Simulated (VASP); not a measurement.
The system is CuF.

```
Cu F
1.0
     2.78978    0.00000    0.00000
    -1.39489    2.41602    0.00000
     0.00000    0.00000    6.72112
Cu F
2 2
Direct
  0.33333 0.66667 0.04599
  0.66667 0.33333 0.54599
  0.33333 0.66667 0.32901
  0.66667 0.33333 0.82901
```

Base run:

```yaml
Program: VASP 6.6.1
Functional: PBE
Potentials_or_basis: VASP PAW PBE potentials, release 64 (Cu, F)
Cutoff: 600 eV
k_mesh: 9 × 9 × 4
Occupations: methfessel-paxton, width 0.0185 eV
Spin: no spin polarisation
```

Its results: band gap on the k mesh 0.14 eV (least direct gap 0.47 eV); pressure 5.9 GPa; largest force 0.033 eV/Å.

Problem. The run is repeated on the same cell with these changes: occupations from methfessel-paxton, width 0.0185 eV to fermi-dirac, width 0.5 eV. What comes out?

Solution. Band gap on the k mesh 0.21 eV (least direct gap 0.54 eV); pressure 8.8 GPa; largest force 0.351 eV/Å.

Caveats: the structure was generated, so it needn't be the stable form of CuF; semilocal functionals underestimate gaps, and a narrow one can read as zero; the cell stands under pressure (at least some runs); the stress differs along the axes, from 6 to 14 GPa (at least some runs); so wide a smearing shifts energies and pressures (at least some runs).

A k mesh can miss the band edges.

Timing: of two timed runs behind this (PBE single point; inputs of 4 atoms), the shorter took 20 s of wall time and the longer 41 s, on one MPI rank of Intel Xeon 8481C. Launch command: `mpirun -np 1 vasp_std > vasp.out`. The hosts were shared, so the times are rough.
